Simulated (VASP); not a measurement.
# PdRu2 (I4/mcm) in VASP: single point with PBEsol

Aim: the single point of PdRu2 with PBEsol.

All numbers are computed with VASP 6.6.1; they aren't measurements. Logs are shortened: lines on timing, memory, paths and dates and some standing lists are left out, and cuts for length are marked.

### Step 1. The cell of the first run

Symmetry: I4/mcm, No. 140, tetragonal system. Conventional cell: a = 6.109 Å, b = 6.109 Å, c = 4.964 Å, α = 90.00°, β = 90.00°, γ = 90.00°. Ru (site symmetry m2m) has 4 Pd at 2.60 Å and 11 Ru at 2.83 to 3.23 Å within 3.4 Å. Within 3.3 Å of Pd (site symmetry 422) lie 2 Pd at 2.48 Å and 8 Ru at 2.60 Å.

### Step 2. Single point, PBEsol

Input file INCAR:

```
SYSTEM = PdRu2
  ALGO = Normal
  EDIFF = 1E-6
  ENCUT = 500
  GGA = PS
  GGA_COMPAT = .FALSE.
  ISIF = 2
  ISMEAR = 0
  LASPH = .TRUE.
  LCHARG = .FALSE.
  LREAL = .FALSE.
  LWAVE = .FALSE.
  NBANDS = 47
  NELM = 120
  PREC = Accurate
  SIGMA = 0.0189
```

Input file KPOINTS:

```
k-points
0
G
  7 7 7
  0 0 0
```

Input file POSCAR:

```
PdRu2
1.0
    0.0000000000      0.0000000000      4.9637150000
    3.0544970000     -3.0544970000      2.4818580000
    3.0544970000      3.0544970000     -2.4818580000
Ru Pd
4 2
Direct
    0.6635000000      0.5000000000      0.8270000000
    0.1635000000      0.1730000000      0.5000000000
    0.3365000000      0.5000000000      0.1730000000
    0.8365000000      0.8270000000      0.5000000000
    0.2500000000      0.0000000000      0.0000000000
    0.7500000000      0.0000000000      0.0000000000
```

Potentials or basis: VASP PAW PBE potentials, release 64 (Ru_pv, Pd).

Started as:

```sh
$ cat potpaw_PBE.64/Ru_pv/POTCAR potpaw_PBE.64/Pd/POTCAR > POTCAR
$ mpirun -np 1 vasp_std > vasp.out
```

OUTCAR:

```text
SYSTEM = PdRu2
   EDIFF = 1E-6
   ENCUT = 500
   GGA = PS
   ISIF = 2
   ISMEAR = 0
   LASPH = .TRUE.
   LREAL = .FALSE.
   NELM = 120
   PREC = Accurate

 ion  position               nearest neighbor table
   1  0.663  0.500  0.827-   5 2.60   5 2.60   6 2.60   6 2.60   3 2.83   3 2.90   3 2.90   4 3.19
                             2 3.19   2 3.19   4 3.19   4 3.23   4 3.23   2 3.23   2 3.23
   2  0.163  0.173  0.500-   6 2.60   6 2.60   5 2.60   5 2.60   4 2.83   4 2.90   4 2.90   3 3.19
                             1 3.19   1 3.19   3 3.19   3 3.23   3 3.23   1 3.23   1 3.23
   3  0.337  0.500  0.173-   6 2.60   6 2.60   5 2.60   5 2.60   1 2.83   1 2.90   1 2.90   2 3.19
                             4 3.19   4 3.19   2 3.19   2 3.23   2 3.23   4 3.23   4 3.23
   4  0.837  0.827  0.500-   5 2.60   5 2.60   6 2.60   6 2.60   2 2.83   2 2.90   2 2.90   1 3.19
                             3 3.19   3 3.19   1 3.19   1 3.23   1 3.23   3 3.23   3 3.23
   5  0.250  0.000  0.000-   6 2.48   6 2.48   1 2.60   4 2.60   4 2.60   1 2.60   3 2.60   2 2.60
                             2 2.60   3 2.60
   6  0.750  0.000  0.000-   5 2.48   5 2.48   3 2.60   2 2.60   3 2.60   2 2.60   4 2.60   1 2.60
                             4 2.60   1 2.60

  LATTYP: Found a body centered tetragonal cell.
 ALAT       =     6.1089940000
 C/A-ratio  =     0.8125257612

  Lattice vectors:

 A1 = (   3.0544970000,  -3.0544970000,  -2.4818570000)
 A2 = (  -3.0544970000,   3.0544970000,  -2.4818580000)
 A3 = (   3.0544970000,   3.0544970000,   2.4818570000)

Analysis of symmetry for initial positions (statically):
=====================================================================
 Subroutine PRICEL returns:
 Original cell was already a primitive cell.

 Routine SETGRP: Setting up the symmetry group for a
 body centered tetragonal supercell.

 Subroutine GETGRP returns: Found 16 space group operations
 (whereof  8 operations were pure point group operations)
 out of a pool of 16 trial point group operations.

The static configuration has the point symmetry C_4h.
 The point group associated with its full space group is D_4h.

Analysis of symmetry for dynamics (positions and initial velocities):
=====================================================================
 Subroutine PRICEL returns:
 Original cell was already a primitive cell.

 Routine SETGRP: Setting up the symmetry group for a
 body centered tetragonal supercell.

 Subroutine GETGRP returns: Found 16 space group operations
 (whereof  8 operations were pure point group operations)
 out of a pool of 16 trial point group operations.

The dynamic configuration has the point symmetry C_4h.
[... 114 lines left out ...]
   ISIF   =      2    stress and relaxation
   ISYM   =      2    0-nonsym 1-usesym 2-fastsym
   POTIM  = 0.5000    time-step for ionic-motion
   TEBEG  =    0.0;   TEEND  =   0.0 temperature during run
   PSTRESS=    0.0 pullay stress
   NELECT =      76.0000    total number of electrons
   NUPDOWN=      -1.0000    fix difference up-down
   EMIN   =  10.00;   EMAX   =-10.00  energy-range for DOS
   EFERMI =   0.00;   METHOD = LEGACY
   ISMEAR =     0;   SIGMA  =   0.02  broadening in eV -4-tet -1-fermi 0-gaus
   EFERMI_NEDOS =   21; number of points for ismear=-14 and -15
   IALGO  =     38    algorithm
   IMIX   =      4    mixing-type and parameters
     AMIX     =   0.40;   BMIX     =  1.00
     AMIX_MAG =   1.60;   BMIX_MAG =  1.00
  volume/ion in A,a.u.               =      15.44       104.17
  Fermi-wavevector in a.u.,A,eV,Ry     =   1.532642  2.896273 31.959954  2.348990
  Thomas-Fermi vector in A             =   2.639819
   LORBIT       =      0    0 simple, 1 ext, 2 COOP (PROOUT), +10 PAW based schemes
   GGA     = PS    functional components
   LHFCALC =     F    Hartree Fock is set to
   AEXX    =    0.0000 exact exchange contribution
   IVDW    =     0    specifies the selected vdW correction
   LEPSILON=     F    determine dielectric tensor
   LRPA    =     F    only Hartree local field effects (RPA)
 non-spin polarized calculation
 Gauss-broadening in eV      SIGMA  =   0.02
  energy-cutoff  :      500.00
  volume of cell :       92.62
 maximum number of plane-waves:      2377
   NGX = 19   NGY = 19   NGZ = 19

 number of electron      75.9999991 magnetization

 Free energy of the ion-electron system (eV)
  ---------------------------------------------------
  ext. energy  EPLUGINS =         0.00000000
  ---------------------------------------------------
  free energy    TOTEN  =       -47.22460445 eV

  energy without entropy =      -47.22272874  energy(sigma->0) =      -47.22366660

 E-fermi :  10.3296     XC(G=0): -13.3248

 val. band max:       10.3280814711   @ k =  -0.4286   0.2857  -0.0000
 cond. band min:      10.3316180212   @ k =  -0.2857   0.1429   0.0000
 fundamental gap:      0.0035365500
 Fermi energy:        10.3296427834

 k-point     1 :       0.0000    0.0000    0.0000
  band No.  band energies     occupation
      1     -32.4506      2.00000
      2     -32.4506      2.00000
      3     -32.4319      2.00000
      4     -32.4319      2.00000
      5     -32.4165      2.00000
      6     -32.3943      2.00000
[... 1189 lines left out ...]
     46      14.0988      0.00000
     47      14.6251      0.00000

 [... further k-points ...]

------------------------ aborting loop because EDIFF is reached ----------------------------------------

  FORCE on cell =-STRESS in cart. coord.  units (eV):
  Direction    XX          YY          ZZ          XY          YZ          ZX
  --------------------------------------------------------------------------------------
  -------------------------------------------------------------------------------------
  Total       -6.5561980     -6.5561980     -5.7480054      0.0000000      0.0000011      0.0000000
  in kB     -113.4087078   -113.4087078    -99.4286434      0.0000000      0.0000186      0.0000000
  external PRESSURE =    -108.7486864 kB  Pullay stress =       0.0000000 kB

 VOLUME and BASIS-vectors are now :
 -----------------------------------------------------------------------------
  energy-cutoff  :      500.00
  volume of cell :       92.62
      direct lattice vectors                 reciprocal lattice vectors
     0.000000000  0.000000000  4.963715000     0.000000000  0.163693106  0.201462010
     3.054497000 -3.054497000  2.481858000     0.163693073 -0.163693073  0.000000000
     3.054497000  3.054497000 -2.481858000     0.163693073  0.163693073  0.000000000

 POSITION                                       TOTAL-FORCE (eV/Angst)
 -----------------------------------------------------------------------------------
      4.05332      0.99882      2.48186        -0.878254     -0.878254      0.000000
      2.05568      0.99882     -0.00000         0.878254     -0.878254      0.000000
      2.05568     -0.99882      2.48186         0.878254      0.878254     -0.000000
      4.05332     -0.99882      4.96372        -0.878254      0.878254     -0.000000
      0.00000      0.00000      1.24093         0.000000      0.000000     -0.000000
      0.00000      0.00000      3.72279         0.000000     -0.000000     -0.000000
 -----------------------------------------------------------------------------------
    total drift:                               -0.000000     -0.000000     -0.000000

  FREE ENERGIE OF THE ION-ELECTRON SYSTEM (eV)
  ---------------------------------------------------
  free  energy   TOTEN  =       -47.2246044520 eV

  energy  without entropy=      -47.2227287449  energy(sigma->0) =      -47.22366660
```

OSZICAR:

```text
N       E                     dE             d eps       ncg     rms          rms(c)
DAV:   1     0.808221787080E+03    0.80822E+03   -0.43420E+04  3816   0.166E+03
DAV:   2    -0.239837992238E+02   -0.83221E+03   -0.80785E+03  4033   0.499E+02
DAV:   3    -0.508293132305E+02   -0.26846E+02   -0.25359E+02  4291   0.922E+01
DAV:   4    -0.512744613268E+02   -0.44515E+00   -0.44370E+00  4063   0.106E+01
DAV:   5    -0.512858613855E+02   -0.11400E-01   -0.11399E-01  4690   0.164E+00    0.264E+01
DAV:   6    -0.474779836932E+02    0.38079E+01   -0.13026E+01  3782   0.215E+01    0.859E+00
DAV:   7    -0.474928722044E+02   -0.14889E-01   -0.18465E+00  4078   0.920E+00    0.754E+00
DAV:   8    -0.472466533356E+02    0.24622E+00   -0.85766E-01  4002   0.666E+00    0.284E+00
DAV:   9    -0.472252852353E+02    0.21368E-01   -0.38430E-02  3928   0.133E+00    0.362E-01
DAV:  10    -0.472246418724E+02    0.64336E-03   -0.35295E-03  4136   0.443E-01    0.852E-02
DAV:  11    -0.472246018141E+02    0.40058E-04   -0.34543E-04  4041   0.134E-01    0.326E-02
DAV:  12    -0.472246062358E+02   -0.44217E-05   -0.20125E-05  4896   0.204E-02    0.123E-02
DAV:  13    -0.472246046465E+02    0.15893E-05   -0.13029E-06  2318   0.756E-03    0.259E-03
DAV:  14    -0.472246044520E+02    0.19458E-06   -0.13958E-07  1929   0.263E-03
   1 F= -.47224604E+02 E0= -.47223667E+02  d E =-.187571E-02
```

Wall time 2.3 min (1 thread of Intel Xeon 8481C, shared host); peak memory 0.28 GiB.

Results:

| Quantity | Value |
| --- | --- |
| Free energy | -47.2246 eV |
| Pressure | -10.9 GPa |
| Largest force | 1.242 eV/Å |
| Band gap on the k mesh | zero (bands 38 and 39 overlap by 0.26 eV) |

Forces on the atoms (eV/Å):
```
Ru  -0.878 -0.878  0.000
Ru   0.878 -0.878  0.000
Ru   0.878  0.878  0.000
Ru  -0.878  0.878  0.000
Pd   0.000  0.000  0.000
Pd   0.000  0.000  0.000
```

Caveat: the cell stands under tension; the PAW data sets were made with another functional, which shifts forces and pressure a little.
